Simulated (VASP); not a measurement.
Input of a VASP 6.6.1 run:

INCAR

```
PREC     = Accurate       # precision mode
ENCUT    = 600            # plane-wave cutoff, eV
EDIFF    = 1E-6           # SCF threshold, eV
ISMEAR   = 0              # smearing method
SIGMA    = 0.01           # smearing width, eV
LREAL    = F              # projectors in reciprocal space
LASPH    = T              # aspherical terms in the spheres
NELM     = 120            # most SCF steps
ALGO     = Normal         # electronic algorithm
ISIF     = 2              # what is computed and relaxed
LWAVE    = F              # write WAVECAR
LCHARG   = F              # write CHGCAR
GGA      = PS             # functional
NBANDS   = 11             # bands
GGA_COMPAT= F
```

Contents of KPOINTS:

```
Automatic mesh
0
Gamma
  6 6 6
```

POSCAR

```
MgSe
1.0
    0.0143973059      2.9839004750      2.9464876339
    2.9839004750      0.0143973059      2.9464876339
    2.9982977809      2.9982977809      0.0000000000
Mg Se
1 1
Direct
    0.0009865528      0.0009865528     -0.0009865528
    0.2490134472      0.2490134472      0.2509865528
```

Potentials or basis: VASP PAW PBE potentials, release 64 (Mg, Se).

The run is started by

```bash
$ cat potpaw_PBE.64/Mg/POTCAR potpaw_PBE.64/Se/POTCAR > POTCAR
$ mpirun -np 1 vasp_std > vasp.out
```

Task: Estimate the pressure.

Result: -0.1 GPa.

Task: What does it give for the band gap on the k mesh?

Result: 2.49 eV.

Stress tensor (GPa, compression positive):
```
-0.21 -0.21  0.00
-0.21 -0.21  0.00
 0.00  0.00  0.00
```

Caveat: the PAW data sets were made with another functional, which shifts forces and pressure a little.

Run time: the PBEsol single point behind this (2 atoms in its input) took 36 s of wall time on one MPI rank of Intel Xeon 8259CL. The host was shared with other jobs.
